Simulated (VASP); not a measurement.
# Rb (Pm-3m) in VASP: single point with LDA

Aim: the single point of Rb with LDA.

Program: VASP 6.6.1. These are calculated values, not measurements. Logs are shortened: lines on timing, memory, paths and dates and some standing lists are left out, and cuts for length are marked.

## 1. The cell of the first run

Symmetry: Pm-3m, No. 221, cubic system. Conventional cell: a = 3.974 Å, b = 3.974 Å, c = 3.974 Å, α = 90.00°, β = 90.00°, γ = 90.00°. Rb (site symmetry m-3m) has 6 Rb at 3.97 Å within 5.2 Å.

This isn't the form of Rb at room conditions, which is bcc.

## 2. Single point, LDA

The input, INCAR:

```
ALGO = Normal
EDIFF = 1E-6
ENCUT = 500
GGA = CA
GGA_COMPAT = F
ISIF = 2
ISMEAR = 1
LASPH = T
LCHARG = F
LREAL = F
LWAVE = F
NBANDS = 10
NELM = 120
PREC = Accurate
SIGMA = 0.05
```

The input, KPOINTS:

```
k-points
0
Gamma
  6 6 6
```

The input, POSCAR:

```
Rb
1.0
    3.9740970000      0.0000000000      0.0000000000
    0.0000000000      3.9740970000      0.0000000000
    0.0000000000      0.0000000000      3.9740970000
Rb
1
Direct
    0.0000000000      0.0000000000      0.0000000000
```

Potentials or basis: VASP PAW LDA potentials, release 64 (Rb_sv).

Run with:

```console
> cat potpaw_LDA.64/Rb_sv/POTCAR > POTCAR
> mpirun -np 1 vasp_std > vasp.out
```

OUTCAR:

```text
EDIFF = 1E-6
   ENCUT = 500
   GGA = CA
   ISIF = 2
   ISMEAR = 1
   LASPH = T
   LREAL = F
   NELM = 120
   PREC = Accurate

 ion  position               nearest neighbor table
   1  0.000  0.000  0.000-

  LATTYP: Found a simple cubic cell.
 ALAT       =     3.9740970000

  Lattice vectors:

 A1 = (   3.9740970000,   0.0000000000,   0.0000000000)
 A2 = (   0.0000000000,   3.9740970000,   0.0000000000)
 A3 = (   0.0000000000,   0.0000000000,   3.9740970000)

Analysis of symmetry for initial positions (statically):
=====================================================================
 Subroutine PRICEL returns:
 Original cell was already a primitive cell.

 Routine SETGRP: Setting up the symmetry group for a
 simple cubic supercell.

 Subroutine GETGRP returns: Found 48 space group operations
 (whereof 48 operations were pure point group operations)
 out of a pool of 48 trial point group operations.

The static configuration has the point symmetry O_h .

Analysis of symmetry for dynamics (positions and initial velocities):
=====================================================================
 Subroutine PRICEL returns:
 Original cell was already a primitive cell.

 Routine SETGRP: Setting up the symmetry group for a
 simple cubic supercell.

 Subroutine GETGRP returns: Found 48 space group operations
 (whereof 48 operations were pure point group operations)
 out of a pool of 48 trial point group operations.

The dynamic configuration has the point symmetry O_h .

 Subroutine INISYM returns: Found 48 space group operations
 (whereof 48 operations are pure point group operations),
 and found     1 'primitive' translations

----------------------------------------------------------------------------------------

                                     Primitive cell

  volume of cell :      62.7647

  direct lattice vectors                    reciprocal lattice vectors
     3.974097000  0.000000000  0.000000000     0.251629490  0.000000000  0.000000000
     0.000000000  3.974097000  0.000000000     0.000000000  0.251629490  0.000000000
     0.000000000  0.000000000  3.974097000     0.000000000  0.000000000  0.251629490

  length of vectors
     3.974097000  3.974097000  3.974097000     0.251629490  0.251629490  0.251629490

  position of ions in fractional coordinates (direct lattice)
     0.000000000  0.000000000  0.000000000

  ion indices of the primitive-cell ions
   primitive index   ion index
                 1           1

----------------------------------------------------------------------------------------

 KPOINTS: k-points

Automatic generation of k-mesh.
 Grid dimensions read from file:
 generate k-points for:    6    6    6

 Generating k-lattice:

  Cartesian coordinates                     Fractional coordinates (reciprocal lattice)
     0.041938248  0.000000000  0.000000000     0.166666667  0.000000000  0.000000000
     0.000000000  0.041938248  0.000000000     0.000000000  0.166666667  0.000000000
     0.000000000  0.000000000  0.041938248     0.000000000  0.000000000  0.166666667

  Length of vectors
     0.041938248  0.041938248  0.041938248

  Shift w.r.t. Gamma in fractional coordinates (k-lattice)
     0.000000000  0.000000000  0.000000000

 Subroutine IBZKPT returns following result:
 ===========================================

 Found     20 irreducible k-points:

 Following reciprocal coordinates:
            Coordinates               Weight
  0.000000  0.000000  0.000000      1.000000
  0.166667  0.000000  0.000000      6.000000
  0.333333  0.000000  0.000000      6.000000
  0.500000  0.000000  0.000000      3.000000
  0.166667  0.166667  0.000000     12.000000
  0.333333  0.166667  0.000000     24.000000
[... 12 lines left out ...]
  0.500000  0.500000  0.333333      6.000000
  0.500000  0.500000  0.500000      1.000000
   k-points           NKPTS =     20   k-points in BZ     NKDIM =     20   number of bands    NBANDS=     10
   number of dos      NEDOS =    301   number of ions     NIONS =      1
   total plane-waves  NPLWV =  27000
   dimension x,y,z NGX =    30 NGY =   30 NGZ =   30
   dimension x,y,z NGXF=    60 NGYF=   60 NGZF=   60
   ions per type =               1
   NGX,Y,Z   is equivalent  to a cutoff of  12.55, 12.55, 12.55 a.u.
   NGXF,Y,Z  is equivalent  to a cutoff of  25.10, 25.10, 25.10 a.u.
 SYSTEM =  unknown system
   PREC   = accura    normal or accurate (medium, high low for compatibility)
   ISTART =      0    job   : 0-new  1-cont  2-samecut
   ICHARG =      2    charge: 1-file 2-atom 10-const
   ISPIN  =      1    spin polarized calculation?
   LNONCOLLINEAR =      F non collinear calculations
   LSORBIT =      F    spin-orbit coupling
   LASPH  =      T    aspherical Exc in radial PAW
   ENCUT  =  500.0 eV  36.75 Ry    6.06 a.u.   7.25  7.25  7.25*2*pi/ulx,y,z
   NELM   =    120;   NELMIN=  2; NELMDL= -5     # of ELM steps
   EDIFF  = 0.1E-05   stopping-criterion for ELM
   LREAL  =      F    real-space projection
   EDIFFG = 0.1E-04   stopping-criterion for IOM
   NSW    =      0    number of steps for IOM
   IBRION =     -1    ionic relax: 0-MD 1-quasi-New 2-CG
   NFREE  =      0    steps in history (QN), initial steepest desc. (CG)
   ISIF   =      2    stress and relaxation
   ISYM   =      2    0-nonsym 1-usesym 2-fastsym
   POTIM  = 0.5000    time-step for ionic-motion
   TEBEG  =    0.0;   TEEND  =   0.0 temperature during run
   PSTRESS=    0.0 pullay stress
   NELECT =       9.0000    total number of electrons
   NUPDOWN=      -1.0000    fix difference up-down
   EMIN   =  10.00;   EMAX   =-10.00  energy-range for DOS
   EFERMI =   0.00;   METHOD = LEGACY
   ISMEAR =     1;   SIGMA  =   0.05  broadening in eV -4-tet -1-fermi 0-gaus
   EFERMI_NEDOS =   21; number of points for ismear=-14 and -15
   IALGO  =     38    algorithm
   IMIX   =      4    mixing-type and parameters
     AMIX     =   0.40;   BMIX     =  1.00
     AMIX_MAG =   1.60;   BMIX_MAG =  1.00
  volume/ion in A,a.u.               =      62.76       423.56
  Fermi-wavevector in a.u.,A,eV,Ry     =   0.856874  1.619258  9.989858  0.734234
  Thomas-Fermi vector in A             =   1.973843
   LORBIT       =      0    0 simple, 1 ext, 2 COOP (PROOUT), +10 PAW based schemes
   GGA     = CA    functional components
   LHFCALC =     F    Hartree Fock is set to
   AEXX    =    0.0000 exact exchange contribution
   IVDW    =     0    specifies the selected vdW correction
   LEPSILON=     F    determine dielectric tensor
   LRPA    =     F    only Hartree local field effects (RPA)
 non-spin polarized calculation
 Methfessel and Paxton  Order N= 1 SIGMA  =   0.05
  energy-cutoff  :      500.00
  volume of cell :       62.76
 maximum number of plane-waves:      1628
 NGX is ok and might be reduce to    30
   NGX = 15   NGY = 15   NGZ = 15

 number of electron       9.0000000 magnetization

 Free energy of the ion-electron system (eV)
  ---------------------------------------------------
  ext. energy  EPLUGINS =         0.00000000
  ---------------------------------------------------
  free energy    TOTEN  =        -0.88185313 eV

  energy without entropy =       -0.88029053  energy(sigma->0) =       -0.88133226

 E-fermi :   0.8835     XC(G=0):  -6.7074

 val. band max:        0.8834692448   @ k =   0.3333   0.3333   0.1667
 cond. band min:       1.0233337300   @ k =   0.5000   0.1667   0.0000
 fundamental gap:      0.1398644852
 Fermi energy:         0.8834774458

 k-point     1 :       0.0000    0.0000    0.0000
  band No.  band energies     occupation
      1     -28.1310      2.00000
      2     -12.0864      2.00000
      3     -12.0864      2.00000
      4     -12.0864      2.00000
      5      -1.6991      2.00000
      6       2.8972      0.00000
      7       2.8972      0.00000
      8       7.8595      0.00000
      9       7.8595      0.00000
     10       7.8600      0.00000

 k-point     2 :       0.1667    0.0000    0.0000
  band No.  band energies     occupation
      1     -28.1234      2.00000
      2     -12.2120      2.00000
      3     -12.0755      2.00000
      4     -12.0755      2.00000
      5      -1.3330      2.00000
      6       2.9672      0.00000
      7       3.0499      0.00000
      8       6.6943      0.00000
      9       6.6943      0.00000
     10       7.4176      0.00000

 k-point     3 :       0.3333    0.0000    0.0000
  band No.  band energies     occupation
      1     -28.1081      2.00000
      2     -12.4494      2.00000
      3     -12.0537      2.00000
      4     -12.0537      2.00000
      5      -0.3864      2.00000
      6       2.4024      0.00000
      7       3.4122      0.00000
      8       5.7086      0.00000
      9       5.7086      0.00000
     10       7.5987      0.00000

 k-point     4 :       0.5000    0.0000    0.0000
  band No.  band energies     occupation
      1     -28.1005      2.00000
      2     -12.5622      2.00000
      3     -12.0427      2.00000
      4     -12.0427      2.00000
      5       0.5977      2.00000
      6       1.3899     -0.00000
      7       3.6362      0.00000
      8       5.3568      0.00000
      9       5.3568      0.00000
     10       8.1538      0.00000
[... 170 lines left out ...]
 k-point    18 :       0.5000    0.3333    0.3333
  band No.  band energies     occupation
      1     -28.0568      2.00000
      2     -12.4553      2.00000
      3     -12.3422      2.00000
      4     -12.3303      2.00000
      5       1.7196     -0.00000
      6       2.6991      0.00000
      7       2.8031      0.00000
      8       5.1907      0.00000
      9       5.5992      0.00000
     10       6.4353      0.00000

 k-point    19 :       0.5000    0.5000    0.3333
  band No.  band energies     occupation
      1     -28.0495      2.00000
      2     -12.4381      2.00000
      3     -12.4381      2.00000
      4     -12.3210      2.00000
      5       1.8744     -0.00000
      6       2.6370      0.00000
      7       2.6370      0.00000
      8       5.2854      0.00000
      9       5.9892      0.00000
     10       6.7874      0.00000

 k-point    20 :       0.5000    0.5000    0.5000
  band No.  band energies     occupation
      1     -28.0424      2.00000
      2     -12.4214      2.00000
      3     -12.4214      2.00000
      4     -12.4214      2.00000
      5       2.3360      0.00000
      6       2.3360      0.00000
      7       2.3360      0.00000
      8       5.0378      0.00000
      9       6.9525      0.00000
     10       6.9525      0.00000

------------------------ aborting loop because EDIFF is reached ----------------------------------------

  FORCE on cell =-STRESS in cart. coord.  units (eV):
  Direction    XX          YY          ZZ          XY          YZ          ZX
  --------------------------------------------------------------------------------------
  -------------------------------------------------------------------------------------
  Total        0.5288788      0.5288788      0.5288788      0.0000000      0.0000000      0.0000000
  in kB       13.5005461     13.5005461     13.5005461      0.0000000      0.0000000      0.0000000
  external PRESSURE =      13.5005461 kB  Pullay stress =       0.0000000 kB

 VOLUME and BASIS-vectors are now :
 -----------------------------------------------------------------------------
  energy-cutoff  :      500.00
  volume of cell :       62.76
      direct lattice vectors                 reciprocal lattice vectors
     3.974097000  0.000000000  0.000000000     0.251629490  0.000000000  0.000000000
     0.000000000  3.974097000  0.000000000     0.000000000  0.251629490  0.000000000
     0.000000000  0.000000000  3.974097000     0.000000000  0.000000000  0.251629490

 POSITION                                       TOTAL-FORCE (eV/Angst)
 -----------------------------------------------------------------------------------
      0.00000      0.00000      0.00000         0.000000      0.000000      0.000000
 -----------------------------------------------------------------------------------
    total drift:                                0.000000      0.000000     -0.000000

  FREE ENERGIE OF THE ION-ELECTRON SYSTEM (eV)
  ---------------------------------------------------
  free  energy   TOTEN  =        -0.8818531300 eV

  energy  without entropy=       -0.8802905309  energy(sigma->0) =       -0.88133226
```

Wall time 17 s (1 thread of Intel Xeon 8259CL, shared host); peak memory 0.14 GiB.

What came out:

| Item | Value |
| --- | --- |
| Free energy | -0.8819 eV |
| Pressure | 1.4 GPa |
| Band gap on the k mesh | zero (an odd number of electrons rules out a gap without spin polarisation) |

Levels at points of the mesh, in eV from the Fermi level:
```tsv
k point	band 2	band 3	band 4	band 5	band 6	band 7
(0.00, 0.00, 0.00)	-12.97	-12.97	-12.97	-2.58	2.01	2.01
(0.50, 0.00, 0.00)	-13.45	-12.93	-12.93	-0.29	0.51	2.75
(0.50, 0.50, 0.00)	-13.37	-13.37	-12.89	0.19	1.94	3.05
(0.50, 0.50, 0.50)	-13.30	-13.30	-13.30	1.45	1.45	1.45
```
